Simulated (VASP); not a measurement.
# SiNi2 (P6_3/mmc) in VASP: a series of runs

Runs on SiNi2. Level: LDA. Tasks: relaxation of shape and atoms at fixed volume.

Everything below comes from runs of VASP 6.6.1. Logs are shortened: lines on timing, memory, paths and dates and some standing lists are left out, and cuts for length are marked.

### 1 The cell of the first run

It takes space group P6_3/mmc (No. 194, hexagonal). The conventional cell has a = 3.794 Å, b = 3.794 Å, c = 4.823 Å, α = 90.00°, β = 90.00°, γ = 120.00°. Si (site symmetry -6m2) has 11 Ni at 2.19 to 2.50 Å within 2.9 Å. Within 2.9 Å of Ni (site symmetry -6m2) lie 5 Si at 2.19 to 2.41 Å and 6 Ni at 2.50 Å. Ni (site symmetry -3m) has 8 Ni at 2.41 to 2.50 Å and 6 Si at 2.50 Å within 3.2 Å.

### 2 Relaxation of shape and atoms at fixed volume, LDA (10.02 Å³/atom)

Contents of INCAR:

```
SYSTEM = SiNi2
PREC     = Accurate       ! precision mode
ENCUT    = 600            ! plane-wave cutoff, eV
EDIFF    = 1E-7           ! SCF threshold, eV
ISMEAR   = 0              ! smearing method
SIGMA    = 0.1            ! smearing width, eV
LREAL    = .FALSE.        ! projectors in reciprocal space
LASPH    = .TRUE.         ! aspherical terms in the spheres
NELM     = 120            ! most SCF steps
ALGO     = Normal         ! electronic algorithm
ISIF     = 4              ! what is computed and relaxed
LWAVE    = .FALSE.        ! write WAVECAR
LCHARG   = .FALSE.        ! write CHGCAR
GGA      = CA             ! functional
IBRION   = 2              ! ionic algorithm
NSW      = 50             ! ionic steps
EDIFFG   = -0.01          ! ionic threshold
GGA_COMPAT= .FALSE.      
NELMIN   = 4
```

Contents of KPOINTS:

```
regular mesh
0
G
  12 12 8
  0 0 0
```

Contents of POSCAR:

```
SiNi2
1.0
    3.7937894711     -0.0000000028      0.0000000000
   -1.8968947331      3.2855180600      0.0000000000
    0.0000000000      0.0000000000      4.8231272999
Si Ni
2 4
Direct
    0.6666666667      0.3333333333      0.2500000000
    0.3333333333      0.6666666667      0.7500000000
    0.3333333333      0.6666666667      0.2500000000
    0.6666666667      0.3333333333      0.7500000000
    0.0000000000      0.0000000000      0.5000000000
    0.0000000000      0.0000000000      0.0000000000
```

Potentials or basis: VASP PAW LDA potentials, release 64 (Si, Ni).

On the command line:

```bash
$ cat potpaw_LDA.64/Si/POTCAR potpaw_LDA.64/Ni/POTCAR > POTCAR
$ mpirun -np 1 vasp_std > vasp.out
```

OUTCAR:

```text
SYSTEM = SiNi2
   PREC = Accurate
   ENCUT = 600
   EDIFF = 1E-7
   ISMEAR = 0
   LREAL = .FALSE.
   LASPH = .TRUE.
   NELM = 120
   ISIF = 4
   GGA = CA
   IBRION = 2
   NSW = 50
   EDIFFG = -0.01
   NELMIN = 4

 ion  position               nearest neighbor table
   1  0.667  0.333  0.250-   3 2.19   3 2.19   3 2.19   4 2.41   4 2.41   5 2.50   6 2.50   5 2.50
                             6 2.50   5 2.50   6 2.50
   2  0.333  0.667  0.750-   4 2.19   4 2.19   4 2.19   3 2.41   3 2.41   5 2.50   6 2.50   6 2.50
                             5 2.50   6 2.50   5 2.50
   3  0.333  0.667  0.250-   1 2.19   1 2.19   1 2.19   2 2.41   2 2.41   5 2.50   6 2.50   6 2.50
                             5 2.50   6 2.50   5 2.50
   4  0.667  0.333  0.750-   2 2.19   2 2.19   2 2.19   1 2.41   1 2.41   5 2.50   6 2.50   5 2.50
                             6 2.50   5 2.50   6 2.50
   5  0.000  0.000  0.500-   6 2.41   6 2.41   3 2.50   4 2.50   1 2.50   2 2.50   1 2.50   4 2.50
                             2 2.50   3 2.50   1 2.50   4 2.50   2 2.50   3 2.50
   6  0.000  0.000  0.000-   5 2.41   5 2.41   3 2.50   4 2.50   1 2.50   2 2.50   1 2.50   4 2.50
                             2 2.50   3 2.50   1 2.50   4 2.50   2 2.50   3 2.50

  LATTYP: Found a hexagonal cell.
 ALAT       =     3.7937894711
 C/A-ratio  =     1.2713218107

  Lattice vectors:

 A1 = (   3.7937894711,  -0.0000000028,   0.0000000000)
 A2 = (  -1.8968947331,   3.2855180600,   0.0000000000)
 A3 = (   0.0000000000,   0.0000000000,   4.8231272999)

Analysis of symmetry for initial positions (statically):
=====================================================================
 Subroutine PRICEL returns:
 Original cell was already a primitive cell.

 Routine SETGRP: Setting up the symmetry group for a
 hexagonal supercell.

 Subroutine GETGRP returns: Found 24 space group operations
 (whereof 12 operations were pure point group operations)
 out of a pool of 24 trial point group operations.

The static configuration has the point symmetry D_3d.
 The point group associated with its full space group is D_6h.

Analysis of symmetry for dynamics (positions and initial velocities):
=====================================================================
 Subroutine PRICEL returns:
 Original cell was already a primitive cell.

 Routine SETGRP: Setting up the symmetry group for a
 hexagonal supercell.

 Subroutine GETGRP returns: Found 24 space group operations
 (whereof 12 operations were pure point group operations)
 out of a pool of 24 trial point group operations.

The dynamic configuration has the point symmetry D_3d.
 The point group associated with its full space group is D_6h.

 Subroutine INISYM returns: Found 24 space group operations
 (whereof 12 operations are pure point group operations),
 and found     1 'primitive' translations

----------------------------------------------------------------------------------------

                                     Primitive cell

  volume of cell :      60.1182

  direct lattice vectors                    reciprocal lattice vectors
     3.793789471 -0.000000003  0.000000000     0.263588691  0.152183001  0.000000000
    -1.896894733  3.285518060  0.000000000     0.000000000  0.304366003  0.000000000
     0.000000000  0.000000000  4.823127300     0.000000000  0.000000000  0.207334358

  length of vectors
     3.793789471  3.793789471  4.823127300     0.304366003  0.304366003  0.207334358

  position of ions in fractional coordinates (direct lattice)
     0.666666667  0.333333333  0.250000000
     0.333333333  0.666666667  0.750000000
     0.333333333  0.666666667  0.250000000
     0.666666667  0.333333333  0.750000000
     0.000000000  0.000000000  0.500000000
     0.000000000  0.000000000  0.000000000

  ion indices of the primitive-cell ions
   primitive index   ion index
                 1           1
                 2           2
                 3           3
                 4           4
                 5           5
                 6           6

----------------------------------------------------------------------------------------

 KPOINTS: regular mesh

Automatic generation of k-mesh.
 Grid dimensions read from file:
 generate k-points for:   12   12    8
[... 48 lines left out ...]
   total plane-waves  NPLWV =  36000
   dimension x,y,z NGX =    30 NGY =   30 NGZ =   40
   dimension x,y,z NGXF=    60 NGYF=   60 NGZF=   80
   ions per type =               2   4
   NGX,Y,Z   is equivalent  to a cutoff of  13.15, 13.15, 13.79 a.u.
   NGXF,Y,Z  is equivalent  to a cutoff of  26.29, 26.29, 27.57 a.u.
 SYSTEM =  SiNi2
   PREC   = accura    normal or accurate (medium, high low for compatibility)
   ISTART =      0    job   : 0-new  1-cont  2-samecut
   ICHARG =      2    charge: 1-file 2-atom 10-const
   ISPIN  =      1    spin polarized calculation?
   LNONCOLLINEAR =      F non collinear calculations
   LSORBIT =      F    spin-orbit coupling
   LASPH  =      T    aspherical Exc in radial PAW
   ENCUT  =  600.0 eV  44.10 Ry    6.64 a.u.   7.58  7.58  9.63*2*pi/ulx,y,z
   NELM   =    120;   NELMIN=  4; NELMDL= -5     # of ELM steps
   EDIFF  = 0.1E-06   stopping-criterion for ELM
   LREAL  =      F    real-space projection
   EDIFFG = -.1E-01   stopping-criterion for IOM
   NSW    =     50    number of steps for IOM
   IBRION =      2    ionic relax: 0-MD 1-quasi-New 2-CG
   NFREE  =      1    steps in history (QN), initial steepest desc. (CG)
   ISIF   =      4    stress and relaxation
   ISYM   =      2    0-nonsym 1-usesym 2-fastsym
   POTIM  = 0.5000    time-step for ionic-motion
   TEBEG  =    0.0;   TEEND  =   0.0 temperature during run
   PSTRESS=    0.0 pullay stress
   NELECT =      48.0000    total number of electrons
   NUPDOWN=      -1.0000    fix difference up-down
   EMIN   =  10.00;   EMAX   =-10.00  energy-range for DOS
   EFERMI =   0.00;   METHOD = LEGACY
   ISMEAR =     0;   SIGMA  =   0.10  broadening in eV -4-tet -1-fermi 0-gaus
   EFERMI_NEDOS =   21; number of points for ismear=-14 and -15
   IALGO  =     38    algorithm
   IMIX   =      4    mixing-type and parameters
     AMIX     =   0.40;   BMIX     =  1.00
     AMIX_MAG =   1.60;   BMIX_MAG =  1.00
  volume/ion in A,a.u.               =      10.02        67.62
  Fermi-wavevector in a.u.,A,eV,Ry     =   1.518751  2.870024 31.383270  2.306605
  Thomas-Fermi vector in A             =   2.627830
   LORBIT       =      0    0 simple, 1 ext, 2 COOP (PROOUT), +10 PAW based schemes
   GGA     = CA    functional components
   LHFCALC =     F    Hartree Fock is set to
   AEXX    =    0.0000 exact exchange contribution
   IVDW    =     0    specifies the selected vdW correction
   LEPSILON=     F    determine dielectric tensor
   LRPA    =     F    only Hartree local field effects (RPA)
 conjugate gradient relaxation of ions
 non-spin polarized calculation
 Gauss-broadening in eV      SIGMA  =   0.10
  energy-cutoff  :      600.00
  volume of cell :       60.12
 maximum number of plane-waves:      2032
   NGX = 15   NGY = 15   NGZ = 19

--------------------------------------- Ionic step        1  -------------------------------------------

 number of electron      48.0000008 magnetization

 Free energy of the ion-electron system (eV)
  ---------------------------------------------------
  ext. energy  EPLUGINS =         0.00000000
  ---------------------------------------------------
  free energy    TOTEN  =       -41.83668537 eV

  energy without entropy =      -41.82079574  energy(sigma->0) =      -41.82874056

------------------------ aborting loop because EDIFF is reached ----------------------------------------

  FORCE on cell =-STRESS in cart. coord.  units (eV):
  Direction    XX          YY          ZZ          XY          YZ          ZX
  --------------------------------------------------------------------------------------
  -------------------------------------------------------------------------------------
  Total        3.3210439      3.3210439      2.7414060      0.0000000      0.0000000      0.0000000
  in kB       88.5073617     88.5073617     73.0597413      0.0000000      0.0000000      0.0000000
  external PRESSURE =      83.3581549 kB  Pullay stress =       0.0000000 kB

 VOLUME and BASIS-vectors are now :
 -----------------------------------------------------------------------------
  energy-cutoff  :      600.00
  volume of cell :       60.12
      direct lattice vectors                 reciprocal lattice vectors
     3.793789471 -0.000000003  0.000000000     0.263588691  0.152183001  0.000000000
    -1.896894733  3.285518060  0.000000000     0.000000000  0.304366003  0.000000000
     0.000000000  0.000000000  4.823127300     0.000000000  0.000000000  0.207334358

 POSITION                                       TOTAL-FORCE (eV/Angst)
 -----------------------------------------------------------------------------------
      1.89689      1.09517      1.20578         0.000000     -0.000000      0.000000
      0.00000      2.19035      3.61735        -0.000000      0.000000      0.000000
      0.00000      2.19035      1.20578         0.000000     -0.000000      0.000000
      1.89689      1.09517      3.61735         0.000000     -0.000000      0.000000
      0.00000      0.00000      2.41156         0.000000     -0.000000      0.000000
      0.00000      0.00000      0.00000         0.000000     -0.000000      0.000000
 -----------------------------------------------------------------------------------
    total drift:                                0.000000     -0.000000      0.000000

  FREE ENERGIE OF THE ION-ELECTRON SYSTEM (eV)
  ---------------------------------------------------
  free  energy   TOTEN  =       -41.8366853693 eV

  energy  without entropy=      -41.8207957423  energy(sigma->0) =      -41.82874056

--------------------------------------- Ionic step        2  -------------------------------------------

 number of electron      48.0000004 magnetization

 Free energy of the ion-electron system (eV)
  ---------------------------------------------------
  ext. energy  EPLUGINS =         0.00000000
  ---------------------------------------------------
  free energy    TOTEN  =       -41.83758106 eV

  energy without entropy =      -41.82167539  energy(sigma->0) =      -41.82962822

 E-fermi :  12.2987     XC(G=0): -13.6538

 val. band max:       12.2871232220   @ k =   0.3333   0.0000   0.2500
 cond. band min:      12.3047525982   @ k =   0.3333   0.3333   0.2500
 fundamental gap:      0.0176293762
 Fermi energy:        12.2986869186

 k-point     1 :       0.0000    0.0000    0.0000
  band No.  band energies     occupation
      1      -0.9440      2.00000
      2       3.7934      2.00000
      3       5.4001      2.00000
      4       6.7128      2.00000
      5       6.7128      2.00000
      6       7.9612      2.00000
[... 733 lines left out ...]
     27      15.2073      0.00000
     28      15.7102      0.00000

 [... further k-points ...]
[... 5 lines left out ...]
  --------------------------------------------------------------------------------------
  -------------------------------------------------------------------------------------
  Total        3.0617795      3.0617795      3.0672545      0.0000000      0.0000000     -0.0000000
  in kB       81.5978451     81.5978451     81.7437539      0.0000000      0.0000000     -0.0000000
  external PRESSURE =      81.6464814 kB  Pullay stress =       0.0000000 kB

 VOLUME and BASIS-vectors are now :
 -----------------------------------------------------------------------------
  energy-cutoff  :      600.00
  volume of cell :       60.12
      direct lattice vectors                 reciprocal lattice vectors
     3.799692360 -0.000000003  0.000000000     0.263179201  0.151946582 -0.000000000
    -1.899846178  3.290630112 -0.000000000     0.000000000  0.303893165 -0.000000000
     0.000000000  0.000000000  4.808153313    -0.000000000  0.000000000  0.207980057

 POSITION                                       TOTAL-FORCE (eV/Angst)
 -----------------------------------------------------------------------------------
      1.89985      1.09688      1.20204         0.000000     -0.000000     -0.000000
      0.00000      2.19375      3.60611         0.000000      0.000000      0.000000
      0.00000      2.19375      1.20204        -0.000000      0.000000      0.000000
      1.89985      1.09688      3.60611        -0.000000      0.000000      0.000000
     -1.89985      3.29063      2.40408        -0.000000      0.000000      0.000000
     -1.89985      3.29063     -0.00000        -0.000000      0.000000      0.000000
 -----------------------------------------------------------------------------------
    total drift:                                0.000000     -0.000000      0.000000

  FREE ENERGIE OF THE ION-ELECTRON SYSTEM (eV)
  ---------------------------------------------------
  free  energy   TOTEN  =       -41.8375810552 eV

  energy  without entropy=      -41.8216753854  energy(sigma->0) =      -41.82962822

 reached required accuracy - stopping structural energy minimisation
```

It took 6.8 min on 1 thread of Oxide Virtual Turin-like, shared host; peak memory 0.24 GiB.

What came out:

- Free energy: -41.8376 eV
- Energy gained by relaxing: 0.1 meV/atom
- Ionic steps: 2
- Pressure after relaxing: 8.2 GPa
- Band gap on the k mesh: zero (bands 24 and 25 overlap by 3.62 eV)

The path:
```
step  energy change (eV)  largest force (eV/Å)  pressure (GPa)  volume (Å³)
   1              0.0000                0.0000            8.34        60.12
   2             -0.0009                0.0000            8.16        60.12
```

Final structure:
```cif
data_structure
_symmetry_space_group_name_H-M 'P 1'
_symmetry_Int_Tables_number 1
_cell_length_a 3.7997
_cell_length_b 3.7997
_cell_length_c 4.8082
_cell_angle_alpha 90.000
_cell_angle_beta 90.000
_cell_angle_gamma 120.000
_cell_volume 60.12
loop_
_atom_site_label
_atom_site_type_symbol
_atom_site_fract_x
_atom_site_fract_y
_atom_site_fract_z
_atom_site_occupancy
Si1 Si 0.66667 0.33333 0.25000 1
Si2 Si 0.33333 0.66667 0.75000 1
Ni1 Ni 0.33333 0.66667 0.25000 1
Ni2 Ni 0.66667 0.33333 0.75000 1
Ni3 Ni 0.00000 0.00000 0.50000 1
Ni4 Ni 0.00000 0.00000 0.00000 1
```

Spin polarisation is off, so any magnetic state and its effect on volume and gap are missing.

### 3 Relaxation of shape and atoms at fixed volume, LDA (10.64 Å³/atom)

This run uses another cell than the first one, of 10.64 Å³/atom.

Contents of INCAR:

```
SYSTEM = SiNi2
PREC     = Accurate       ! precision mode
ENCUT    = 600            ! plane-wave cutoff, eV
EDIFF    = 1E-7           ! SCF threshold, eV
ISMEAR   = 0              ! smearing method
SIGMA    = 0.1            ! smearing width, eV
LREAL    = .False.        ! projectors in reciprocal space
LASPH    = .True.         ! aspherical terms in the spheres
NELM     = 120            ! most SCF steps
ALGO     = Normal         ! electronic algorithm
ISIF     = 4              ! what is computed and relaxed
LWAVE    = .False.        ! write WAVECAR
LCHARG   = .False.        ! write CHGCAR
IBRION   = 2              ! ionic algorithm
NSW      = 50             ! ionic steps
EDIFFG   = -0.01          ! ionic threshold
GGA_COMPAT= .False.      
NELMIN   = 4
```

Contents of KPOINTS:

```
regular mesh
0
Gamma
  12 12 8
  0 0 0
```

POSCAR: that of step 2 with these lines changed.

```diff
@@ -2,5 +2,5 @@
 1.0
-    3.7937894711     -0.0000000028      0.0000000000
-   -1.8968947331      3.2855180600      0.0000000000
-    0.0000000000      0.0000000000      4.8231272999
+    3.8704523374     -0.0000000029      0.0000000000
+   -1.9352261662      3.3519100498      0.0000000000
+    0.0000000000      0.0000000000      4.9205904738
 Si Ni
```

Potentials or basis: VASP PAW LDA potentials, release 64 (Si, Ni).

On the command line:

```bash
$ cat potpaw_LDA.64/Si/POTCAR potpaw_LDA.64/Ni/POTCAR > POTCAR
$ mpirun -np 1 vasp_std > vasp.out
```

It took 6.8 min on 1 thread of Oxide Virtual Turin-like, shared host; peak memory 0.25 GiB.

Results (log left out):

| Quantity | Value |
| --- | --- |
| Free energy | -41.8498 eV |
| Energy gained by relaxing | 0.0 meV/atom |
| Ionic steps | 2 |
| Pressure after relaxing | -6.5 GPa |
| Band gap on the k mesh | zero (bands 24 and 25 overlap by 3.36 eV) |

Stress tensor (GPa, compression positive):
```
-6.51  0.00  0.00
 0.00 -6.51  0.00
 0.00  0.00 -6.39
```

Step by step:
```tsv
step	energy change (eV)	largest force (eV/Å)	pressure (GPa)	volume (Å³)
1	0.0000	0.0000	-6.51	63.84
2	-0.0002	0.0000	-6.47	63.84
```

Final structure:
```
Si Ni
1.0
     3.86735    0.00000    0.00000
    -1.93367    3.34922    0.00000
     0.00000    0.00000    4.92849
Si Ni
2 4
Direct
  0.66667 0.33333 0.25000
  0.33333 0.66667 0.75000
  0.33333 0.66667 0.25000
  0.66667 0.33333 0.75000
  0.00000 0.00000 0.50000
  0.00000 0.00000 0.00000
```

Levels at points of the mesh, in eV from the Fermi level:
```
           k point  band 20  band 21  band 22  band 23  band 24  band 25  band 26  band 27  band 28
(0.00, 0.00, 0.00)    -1.31    -0.66    -0.66     0.12     2.74     2.80     2.80     2.90     2.90
(0.50, 0.00, 0.00)    -1.55    -1.40    -1.26    -1.04    -0.72    -0.58     1.18     1.88     3.03
(0.00, 0.00, 0.50)    -1.29    -1.29    -1.29     2.19     2.19     3.35     3.35     3.35     3.35
(0.50, 0.00, 0.50)    -1.75    -1.31    -1.31    -0.95    -0.95     0.98     0.98     2.95     2.95
```

Spin polarisation is off, so any magnetic state and its effect on volume and gap are missing.
